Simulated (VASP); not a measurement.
Write the native input for VASP 6.6.1 that does the following.

- Task: single point
- Functional: PBE
- Dispersion: D3(BJ)
- Potentials or basis: VASP PAW PBE potentials, release 64 (O, H, K_sv, F)
- Cutoff: 520 eV
- k mesh: 1 × 1 × 1
- Occupations: fermi-dirac, width 0.05 eV
- Spin: no spin polarisation
- Dipole correction: no
- Further INCAR settings: ALGO = Normal; EDIFF = 1e-07; NBANDS = 37

The structure of KH8O4F lies in POSCAR:

```
KH8O4F
1.0
    5.9739610000      0.0000000000      0.0000000000
    0.0000000000      5.9739610000      0.0000000000
    0.0000000000      0.0000000000      5.9739610000
O H K F
4 8 1 1
Direct
    0.1562112642      0.7245444019      0.5476433475
    0.0520425225      0.2218795871      0.9920553549
    0.4619213282      0.5911655600      0.1356888671
    0.5559460465      0.9090618436      0.5685340095
    0.1925188330      0.8513614334      0.4422191574
    0.1650328819      0.5912827352      0.4495677156
    0.1721973076      0.2954321262      1.0923740547
    0.1280557406      0.1055748439      0.8848902763
    0.4757145217      0.4634111271      0.2330949265
    0.3367782280      0.5501542444      0.0219284994
    0.3866111613      0.8864302931      0.6046072279
    0.5769036658      0.9580243326      0.4105985961
    0.7707114258      0.4631265587      0.6362612679
    0.2501020680      0.3671600802      0.4410808842
```

These files were run (other wordings do the same):

INCAR

```
ALGO     = Normal         # electronic algorithm
EDIFF    = 1E-7           # SCF threshold, eV
ENCUT    = 520            # plane-wave cutoff, eV
GGA      = PE             # functional
ISIF     = 2              # what is computed and relaxed
ISMEAR   = -1             # smearing method
IVDW     = 12             # dispersion correction
LASPH    = T              # aspherical terms in the spheres
LCHARG   = F              # write CHGCAR
LREAL    = F              # projectors in reciprocal space
LWAVE    = F              # write WAVECAR
NBANDS   = 37             # bands
NELM     = 100            # most SCF steps
PREC     = Accurate       # precision mode
SIGMA    = 0.05           # smearing width, eV
```

KPOINTS

```
k-points
0
Gamma
  1 1 1
```

Potentials or basis: VASP PAW PBE potentials, release 64 (O, H, K_sv, F).

Launch:

```sh
$ cat potpaw_PBE.64/O/POTCAR potpaw_PBE.64/H/POTCAR potpaw_PBE.64/K_sv/POTCAR potpaw_PBE.64/F/POTCAR > POTCAR
$ mpirun -np 1 vasp_gam > vasp.out
```

It gave:

```json
{
 "Pressure": "-2.6 GPa",
 "Largest force": "3.589 eV/Å",
 "Dispersion energy per atom": "-0.037 eV"
}
```

Caveat: the k points lie up to 1.05 Å⁻¹ apart.

Wall time 21 s on 1 thread of Intel(R) Xeon(R) Platinum 8259CL CPU @ 2.50GHz (Skylake/Cascade Lake), on a shared host, peak memory 0.32 GiB.
